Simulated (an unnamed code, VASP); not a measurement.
MgSe in VASP and in the unnamed code

```
Mg Se
1.0
     0.00000    3.05629    3.05629
     3.05629    0.00000    3.05629
     3.05629    3.05629    0.00000
Mg Se
1 1
Direct
  0.00000 0.00000 0.00000
  0.25000 0.25000 0.25000
```

Alike in both runs: task single point; functional PBE; k mesh 8 × 8 × 8; occupations gaussian, width 0.02 eV; no spin polarisation.

|  | VASP | unnamed code |
| --- | --- | --- |
| version | VASP 6.6.1 | unnamed code |
| potentials or method | VASP PAW PBE potentials, release 64 (Mg, Se), cutoff 600 eV | scalar-relativistic, plane waves, PAW |
| valence electrons in the cell | 8 | 26 |

The unnamed code gave:

* gap on the k mesh at the Fermi level (eV): 2.30
* least direct gap on the mesh (eV): 2.30
* pressure (GPa): -2.3

**Question.** Which values does VASP return?

**Answer.** gap on the k mesh at the Fermi level (eV): 2.29; least direct gap on the mesh (eV): 2.29; pressure (GPa): -2.4.

VASP's potentials hold 8 valence electrons a cell and the unnamed code's 26, so a difference there can come from the potentials and not from the codes.

Time and hardware:

|  | VASP | unnamed code |
| --- | --- | --- |
| wall time | not given | 1.5 s |
| run on | 1 core | 1 thread |
| processor | AMD EPYC 9R45 (Zen 5) | Intel Xeon Platinum 8488C (Sapphire Rapids) |
| launch command | `mpirun -np 1 vasp_std > vasp.out` | `dft run input.yaml --threads 1 --pin off --max-ram 2560MiB --backend cpu --events-out ev --progress --plain --runs-dir out` |

Each run was timed once on a host shared with other jobs, which can slow it. A run may also have computed things that aren't shown. The unnamed code was a development build. These times show the scale of the cost.
